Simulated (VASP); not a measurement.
MnO: single point with r2SCAN

Crystal: MnO.

```
Mn O
1.0
     2.91064   -1.68193    0.00000
     2.91064    1.68193    0.00000
    -1.94411    0.00000    2.75294
Mn O
1 1
Direct
  0.50020 0.50020 0.50067
  0.74980 0.74980 0.24934
```

* Program: VASP 6.6.1
* Task: single point
* Functional: r2SCAN
* Potentials or basis: VASP PAW PBE potentials, release 64 (Mn_pv, O)
* Cutoff: 520 eV
* k mesh: 9 × 9 × 9
* Occupations: fermi-dirac, width 0.05 eV
* Spin: collinear spin, ferromagnetic start
* Starting moments: [4.0, 0.0] μB
* Dipole correction: no
* Further INCAR settings: ALGO = Normal; EDIFF = 1e-06; NBANDS = 20

- Pressure: 1.4 GPa
- Net moment: 5.00 μB per cell
- Site moments: Mn +4.49; O +0.19 μB
- Valence electrons inside the program's atomic spheres: Mn 11.40; O 5.04

Forces in eV/Å, atoms in the order of the input:
```
Mn   0.002  0.000  0.001
O   -0.002  0.000 -0.001
```

Stress tensor (GPa, compression positive):
```
1.44 0.00 0.03
0.00 1.45 0.00
0.03 0.00 1.21
```

Levels at points of the mesh, in eV from the Fermi level:
Spin up:
```tsv
k point	band 9	band 10	band 11	band 12	band 13	band 14	band 15	band 16
(0.00, 0.00, 0.00)	-3.04	-1.10	-0.04	-0.04	-0.03	12.85	12.92	12.92
```
Spin down:
```
           k point  band 3  band 4  band 5  band 6  band 7  band 8  band 9  band 10  band 11  band 12
(0.00, 0.00, 0.00)  -46.29  -20.28   -4.73   -4.71   -4.71    0.51    2.73     2.73     4.63     4.63
```

Run time: 7 min on 1 thread of Intel(R) Xeon(R) 6975P-C (Granite Rapids), with other jobs on the host, peak memory 0.3 GiB.

Caveat: the PAW data sets were made with another functional, which shifts forces and pressure a little; a cell with one magnetic atom can't hold antiferromagnetic order, which such compounds often take; semilocal functionals often make such compounds metallic where correlation or magnetic order opens a gap, which also shifts bond lengths.
